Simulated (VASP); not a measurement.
Input of a VASP 6.6.1 run:

INCAR

```
SYSTEM = MnTlCl3
ALGO = Normal ; EDIFF = 1E-7
ENCUT = 520 ; GGA = PS
ISIF = 2 ; ISMEAR = 0
ISPIN = 2 ; LASPH = .TRUE.
LCHARG = .FALSE. ; LMAXMIX = 4
LORBIT = 11 ; LREAL = .FALSE.
LWAVE = .FALSE. ; MAGMOM = 4.74 0 0 0 0
NBANDS = 36 ; NELM = 150
PREC = Accurate ; SIGMA = 0.02
```

Contents of KPOINTS:

```
k-points
0
G
  6 6 6
  0 0 0
```

File POSCAR:

```
MnTlCl3
1.0
    4.6509213459      0.0000000000      0.0000000000
    0.0000000000      4.6509213459      0.0000000000
    0.0000000000      0.0000000000      4.6509213459
Mn Tl Cl
1 1 3
Direct
    0.5000000000      0.5000000000      0.5000000000
    0.0000000000      0.0000000000      0.0000000000
    0.0000000000      0.5000000000      0.5000000000
    0.5000000000      0.5000000000      0.0000000000
    0.5000000000      0.0000000000      0.5000000000
```

Potentials or basis: VASP PAW PBE potentials, release 64 (Mn_pv, Tl_d, Cl).

The run is started by

```sh
$ cat potpaw_PBE.64/Mn_pv/POTCAR potpaw_PBE.64/Tl_d/POTCAR potpaw_PBE.64/Cl/POTCAR > POTCAR
$ mpirun -np 1 vasp_std > vasp.out
```

Q: Estimate the site moments.

A: Mn +4.21; Tl +0.01; Cl +0.08 μB.

Q: Estimate the pressure.

A: 10.6 GPa.

Caveat: the cell differs from its parent crystal (equal strain along all axes, cell held: -6.0 %); the cell stands under pressure; the PAW data sets were made with another functional, which shifts forces and pressure a little; a cell with one magnetic atom can't hold antiferromagnetic order, which such compounds often take.

Timing: the PBEsol single point behind this (5 atoms in its input) took 3.8 min on one MPI rank of Intel Xeon 8259CL. The host was shared, so the time is rough.
